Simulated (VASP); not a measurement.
Here is a VASP 6.6.1 calculation.

Contents of POSCAR:

```
Sc
1.0
    3.3280716152      0.0000000000      0.0000000000
   -1.6640358076      2.8821945644      0.0000000000
    0.0000000000      0.0000000000      5.2121495536
Sc
2
Direct
    0.3333333333      0.6666666667      0.2500000000
    0.6666666667      0.3333333333      0.7500000000
```

Contents of INCAR.step1:

```
  PREC = Accurate
  ENCUT = 520
  ISMEAR = -1
  SIGMA = 0.1
  LREAL = False
  LASPH = True
  NELM = 80
  NBANDS = 18
  GGA = PE
  ALGO = Normal
  EDIFF = 1E-4
  LWAVE = True
  LCHARG = False
```

INCAR.step2

```
  PREC = Accurate
  ENCUT = 520
  EDIFF = 1E-6
  ISMEAR = -1
  SIGMA = 0.1
  LREAL = False
  LASPH = True
  NELM = 80
  ALGO = Normal
  ISIF = 2
  LWAVE = False
  LCHARG = False
  METAGGA = R2SCAN
  LMIXTAU = True
  NBANDS = 18
  ISTART = 1
```

The input KPOINTS:

```
regular mesh
0
Gamma
  16 16 9
```

Potentials or basis: VASP PAW PBE potentials, release 64 (Sc_sv).

Launch:

```console
$ cat potpaw_PBE.64/Sc_sv/POTCAR > POTCAR
$ cp INCAR.step1 INCAR
$ mpirun -np 1 vasp_std > vasp.out
$ cp INCAR.step2 INCAR
$ mpirun -np 1 vasp_std > vasp.out
```

Estimate the band gap on the k mesh.

zero (bands 11 and 12 overlap by 1.39 eV).

Estimate the pressure.

0.2 GPa.

Caveat: the PAW data sets were made with another functional, which shifts forces and pressure a little.

The r2SCAN single point behind this (2 atoms in its input) took 8.3 min of wall time on one MPI rank of Intel Xeon Platinum 8488C (Sapphire Rapids). The host was shared with other jobs.
